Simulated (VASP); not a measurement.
# BaTe in VASP: further runs

Runs on BaTe. Level: PBE. Tasks: electric field gradients.

Program: VASP 6.6.1. These are calculated values, not measurements. Logs are shortened: lines on timing, memory, paths and dates and some standing lists are left out, and cuts for length are marked.

### Step 1. The cell of the first run

It takes space group Fm-3m (No. 225, cubic). Conventional cell: a = 6.820 Å, b = 6.820 Å, c = 6.820 Å, α = 90.00°, β = 90.00°, γ = 90.00°. Ba (site symmetry m-3m) has 6 Te at 3.41 Å within 4.5 Å. Te (site symmetry m-3m) has 6 Ba at 3.41 Å within 4.5 Å.

### Step 2. Electric field gradients, PBE

The input, INCAR:

```
  PREC = Accurate
  ENCUT = 520
  EDIFF = 1E-8
  ISMEAR = -1
  SIGMA = 0.05
  LREAL = False
  LASPH = True
  NELM = 80
  ALGO = Normal
  ISIF = 2
  LWAVE = False
  LCHARG = False
  GGA = PE
  LEFG = True
  NBANDS = 15
```

The input, KPOINTS:

```
regular mesh
0
Gamma
  3 3 3
```

The input, POSCAR:

```
BaTe
1.0
    0.0000000000      3.4100000000      3.4100000000
    3.4100000000      0.0000000000      3.4100000000
    3.4100000000      3.4100000000      0.0000000000
Ba Te
1 1
Direct
    0.0000000000      0.0000000000      0.0000000000
    0.5000000000      0.5000000000      0.5000000000
```

Potentials or basis: VASP PAW PBE potentials, release 64 (Ba_sv, Te).

Run with:

```bash
> cat potpaw_PBE.64/Ba_sv/POTCAR potpaw_PBE.64/Te/POTCAR > POTCAR
> mpirun -np 1 vasp_std > vasp.out
```

OUTCAR:

```text
PREC = Accurate
   ENCUT = 520
   EDIFF = 1E-8
   ISMEAR = -1
   LREAL = False
   LASPH = True
   NELM = 80
   ISIF = 2
   GGA = PE

 ion  position               nearest neighbor table
   1  0.000  0.000  0.000-   2 3.41   2 3.41   2 3.41   2 3.41   2 3.41   2 3.41
   2  0.500  0.500  0.500-   1 3.41   1 3.41   1 3.41   1 3.41   1 3.41   1 3.41

  LATTYP: Found a face centered cubic cell.
 ALAT       =     6.8200000000

  Lattice vectors:

 A1 = (   0.0000000000,   3.4100000000,   3.4100000000)
 A2 = (   3.4100000000,   0.0000000000,   3.4100000000)
 A3 = (   3.4100000000,   3.4100000000,   0.0000000000)

Analysis of symmetry for initial positions (statically):
=====================================================================
 Subroutine PRICEL returns:
 Original cell was already a primitive cell.

 Routine SETGRP: Setting up the symmetry group for a
 face centered cubic supercell.

 Subroutine GETGRP returns: Found 48 space group operations
 (whereof 48 operations were pure point group operations)
 out of a pool of 48 trial point group operations.

The static configuration has the point symmetry O_h .

Analysis of symmetry for dynamics (positions and initial velocities):
=====================================================================
 Subroutine PRICEL returns:
 Original cell was already a primitive cell.

 Routine SETGRP: Setting up the symmetry group for a
 face centered cubic supercell.

 Subroutine GETGRP returns: Found 48 space group operations
 (whereof 48 operations were pure point group operations)
 out of a pool of 48 trial point group operations.

The dynamic configuration has the point symmetry O_h .

 Subroutine INISYM returns: Found 48 space group operations
 (whereof 48 operations are pure point group operations),
 and found     1 'primitive' translations

----------------------------------------------------------------------------------------

                                     Primitive cell

  volume of cell :      79.3036

  direct lattice vectors                    reciprocal lattice vectors
     0.000000000  3.410000000  3.410000000    -0.146627566  0.146627566  0.146627566
     3.410000000  0.000000000  3.410000000     0.146627566 -0.146627566  0.146627566
     3.410000000  3.410000000  0.000000000     0.146627566  0.146627566 -0.146627566

  length of vectors
     4.822468248  4.822468248  4.822468248     0.253966394  0.253966394  0.253966394

  position of ions in fractional coordinates (direct lattice)
     0.000000000  0.000000000  0.000000000
     0.500000000  0.500000000  0.500000000

  ion indices of the primitive-cell ions
   primitive index   ion index
                 1           1
                 2           2

----------------------------------------------------------------------------------------

 KPOINTS: regular mesh

Automatic generation of k-mesh.
 Grid dimensions read from file:
 generate k-points for:    3    3    3

 Generating k-lattice:

  Cartesian coordinates                     Fractional coordinates (reciprocal lattice)
    -0.048875855  0.048875855  0.048875855     0.333333333  0.000000000  0.000000000
     0.048875855 -0.048875855  0.048875855     0.000000000  0.333333333  0.000000000
     0.048875855  0.048875855 -0.048875855     0.000000000  0.000000000  0.333333333

  Length of vectors
     0.084655465  0.084655465  0.084655465

  Shift w.r.t. Gamma in fractional coordinates (k-lattice)
     0.000000000  0.000000000  0.000000000

 Subroutine IBZKPT returns following result:
 ===========================================

 Found      4 irreducible k-points:

 Following reciprocal coordinates:
            Coordinates               Weight
  0.000000  0.000000  0.000000      1.000000
  0.333333  0.000000  0.000000      8.000000
  0.333333  0.333333  0.000000      6.000000
 -0.333333  0.333333  0.000000     12.000000
   k-points           NKPTS =      4   k-points in BZ     NKDIM =      4   number of bands    NBANDS=     15
   number of dos      NEDOS =    301   number of ions     NIONS =      2
   total plane-waves  NPLWV =  46656
   dimension x,y,z NGX =    36 NGY =   36 NGZ =   36
   dimension x,y,z NGXF=    72 NGYF=   72 NGZF=   72
   ions per type =               1   1
   NGX,Y,Z   is equivalent  to a cutoff of  12.41, 12.41, 12.41 a.u.
   NGXF,Y,Z  is equivalent  to a cutoff of  24.82, 24.82, 24.82 a.u.
 SYSTEM =  unknown system
   PREC   = accura    normal or accurate (medium, high low for compatibility)
   ISTART =      0    job   : 0-new  1-cont  2-samecut
   ICHARG =      2    charge: 1-file 2-atom 10-const
   ISPIN  =      1    spin polarized calculation?
   LNONCOLLINEAR =      F non collinear calculations
   LSORBIT =      F    spin-orbit coupling
   LASPH  =      T    aspherical Exc in radial PAW
   ENCUT  =  520.0 eV  38.22 Ry    6.18 a.u.   8.97  8.97  8.97*2*pi/ulx,y,z
   NELM   =     80;   NELMIN=  2; NELMDL= -5     # of ELM steps
   EDIFF  = 0.1E-07   stopping-criterion for ELM
   LREAL  =      F    real-space projection
   EDIFFG = 0.1E-06   stopping-criterion for IOM
   NSW    =      0    number of steps for IOM
   IBRION =     -1    ionic relax: 0-MD 1-quasi-New 2-CG
   NFREE  =      0    steps in history (QN), initial steepest desc. (CG)
   ISIF   =      2    stress and relaxation
   ISYM   =      2    0-nonsym 1-usesym 2-fastsym
   POTIM  = 0.5000    time-step for ionic-motion
   TEBEG  =    0.0;   TEEND  =   0.0 temperature during run
   PSTRESS=    0.0 pullay stress
   NELECT =      16.0000    total number of electrons
   NUPDOWN=      -1.0000    fix difference up-down
   EMIN   =  10.00;   EMAX   =-10.00  energy-range for DOS
   EFERMI =   0.00;   METHOD = LEGACY
   ISMEAR =    -1;   SIGMA  =   0.05  broadening in eV -4-tet -1-fermi 0-gaus
   EFERMI_NEDOS =   21; number of points for ismear=-14 and -15
   IALGO  =     38    algorithm
   IMIX   =      4    mixing-type and parameters
     AMIX     =   0.40;   BMIX     =  1.00
     AMIX_MAG =   1.60;   BMIX_MAG =  1.00
  volume/ion in A,a.u.               =      39.65       267.58
  Fermi-wavevector in a.u.,A,eV,Ry     =   0.960175  1.814468 12.543704  0.921936
  Thomas-Fermi vector in A             =   2.089436
   LORBIT       =      0    0 simple, 1 ext, 2 COOP (PROOUT), +10 PAW based schemes
   GGA     = PE    functional components
   LHFCALC =     F    Hartree Fock is set to
   AEXX    =    0.0000 exact exchange contribution
   IVDW    =     0    specifies the selected vdW correction
   LEPSILON=     F    determine dielectric tensor
   LRPA    =     F    only Hartree local field effects (RPA)
 non-spin polarized calculation
  energy-cutoff  :      520.00
  volume of cell :       79.30
 maximum number of plane-waves:      2138
   NGX = 17   NGY = 17   NGZ = 17

 number of electron      16.0000000 magnetization

 Free energy of the ion-electron system (eV)
  ---------------------------------------------------
  ext. energy  EPLUGINS =         0.00000000
  ---------------------------------------------------
  free energy    TOTEN  =        -8.44865487 eV

  energy without entropy =       -8.44865480  energy(sigma->0) =       -8.44865484

 E-fermi :   3.6029     XC(G=0):  -8.5516

 val. band max:        2.8343424231   @ k =   0.0000   0.0000   0.0000
 cond. band min:       4.4060388433   @ k =   0.3333   0.3333   0.0000
 fundamental gap:      1.5716964202
 Fermi energy:         3.6028570368

 k-point     1 :       0.0000    0.0000    0.0000
  band No.  band energies     occupation
      1     -24.0539      2.00000
      2      -9.2247      2.00000
      3      -9.2247      2.00000
      4      -9.2247      2.00000
      5      -6.8824      2.00000
      6       2.8343      2.00000
      7       2.8343      2.00000
      8       2.8343      2.00000
      9       5.6600      0.00000
     10       5.6600      0.00000
     11       5.6600      0.00000
     12       6.0467      0.00000
     13       6.3630      0.00000
     14       6.3630      0.00000
     15       9.7936      0.00000

 k-point     2 :       0.3333    0.0000    0.0000
  band No.  band energies     occupation
      1     -24.0386      2.00000
      2      -9.6952      2.00000
      3      -9.2349      2.00000
      4      -9.2349      2.00000
      5      -6.1328      2.00000
      6       0.8128      2.00000
      7       1.7651      2.00000
      8       1.7651      2.00000
      9       6.2361      0.00000
     10       6.9733      0.00000
     11       6.9733      0.00000
     12       8.5211      0.00000
     13       9.0657      0.00000
     14       9.0657      0.00000
     15      11.3419      0.00000

 k-point     3 :       0.3333    0.3333    0.0000
  band No.  band energies     occupation
      1     -24.0336      2.00000
      2      -9.5235      2.00000
      3      -9.3104      2.00000
      4      -9.3104      2.00000
      5      -6.4876      2.00000
      6       1.1868      2.00000
      7       2.4504      2.00000
      8       2.4504      2.00000
      9       4.4060      0.00000
     10       7.0461      0.00000
     11       7.2999      0.00000
     12       8.2967      0.00000
     13       8.2967      0.00000
     14      10.1594      0.00000
     15      11.5513      0.00000

 k-point     4 :      -0.3333    0.3333    0.0000
  band No.  band energies     occupation
      1     -24.0284      2.00000
      2      -9.5920      2.00000
      3      -9.4296      2.00000
      4      -9.2790      2.00000
      5      -6.2462      2.00000
      6       1.0811      2.00000
      7       1.7716      2.00000
      8       1.7813      2.00000
      9       5.9958      0.00000
     10       7.5329      0.00000
     11       7.7247      0.00000
     12       7.9920      0.00000
     13       9.4832      0.00000
     14       9.8251      0.00000
     15      11.1576      0.00000

------------------------ aborting loop because EDIFF is reached ----------------------------------------

  FORCE on cell =-STRESS in cart. coord.  units (eV):
  Direction    XX          YY          ZZ          XY          YZ          ZX
  --------------------------------------------------------------------------------------
  -------------------------------------------------------------------------------------
  Total        2.2929390      2.2929390      2.2929390      0.0000000      0.0000000      0.0000000
  in kB       46.3244153     46.3244153     46.3244153      0.0000000      0.0000000      0.0000000
  external PRESSURE =      46.3244153 kB  Pullay stress =       0.0000000 kB

 VOLUME and BASIS-vectors are now :
 -----------------------------------------------------------------------------
  energy-cutoff  :      520.00
  volume of cell :       79.30
      direct lattice vectors                 reciprocal lattice vectors
     0.000000000  3.410000000  3.410000000    -0.146627566  0.146627566  0.146627566
     3.410000000  0.000000000  3.410000000     0.146627566 -0.146627566  0.146627566
     3.410000000  3.410000000  0.000000000     0.146627566  0.146627566 -0.146627566

 POSITION                                       TOTAL-FORCE (eV/Angst)
 -----------------------------------------------------------------------------------
      0.00000      0.00000      0.00000        -0.000000     -0.000000     -0.000000
      3.41000      3.41000      3.41000         0.000000      0.000000      0.000000
 -----------------------------------------------------------------------------------
    total drift:                                0.000000      0.000000      0.000000

  FREE ENERGIE OF THE ION-ELECTRON SYSTEM (eV)
  ---------------------------------------------------
  free  energy   TOTEN  =        -8.4486548743 eV

  energy  without entropy=       -8.4486547957  energy(sigma->0) =       -8.44865484

 Electric field gradients (V/A^2)
---------------------------------------------------------------------
 ion       V_xx      V_yy      V_zz      V_xy      V_xz      V_yz
---------------------------------------------------------------------
   1       0.000     0.000    -0.000    -0.000    -0.000    -0.000
   2       0.000    -0.000    -0.000     0.000     0.000     0.000
---------------------------------------------------------------------

 Electric field gradients after diagonalization (V/A^2)
 (convention: |V_zz| > |V_xx| > |V_yy|)
----------------------------------------------------------------------
 ion       V_xx      V_yy      V_zz     asymmetry (V_yy - V_xx)/ V_zz
----------------------------------------------------------------------
   1       0.000     0.000    -0.000       0.000
   2      -0.000    -0.000     0.000       0.000
----------------------------------------------------------------------

           NMR quadrupolar parameters

 Cq : quadrupolar parameter    Cq=e*Q*V_zz/h
 eta: asymmetry parameters     (V_yy - V_xx)/ V_zz
 Q  : nuclear electric quadrupole moment in mb (millibarn)
----------------------------------------------------------------------
 ion       Cq(MHz)       eta       Q (mb)
----------------------------------------------------------------------
   1      -0.000       0.000       1.000
   2       0.000       0.000       1.000
----------------------------------------------------------------------
```

Run time: 5.5 s. Hardware: 1 thread of AMD EPYC 9R45 (Zen 5), shared host; peak memory 0.17 GiB.

Results:

| Quantity | Value |
| --- | --- |
| Free energy | -8.4487 eV |
| Pressure | 4.6 GPa |
| Band gap on the k mesh | 1.57 eV (least direct gap 1.96 eV) |
| Largest electric field gradient by atom | under 0.05 V/Å² on every atom |

Caveat: the k points lie up to 0.53 Å⁻¹ apart; spin-orbit coupling is left out, which moves the levels of the heavy elements; an odd mesh through Γ misses points on the zone boundary, where band edges can lie.

[end of part 1 of 3]
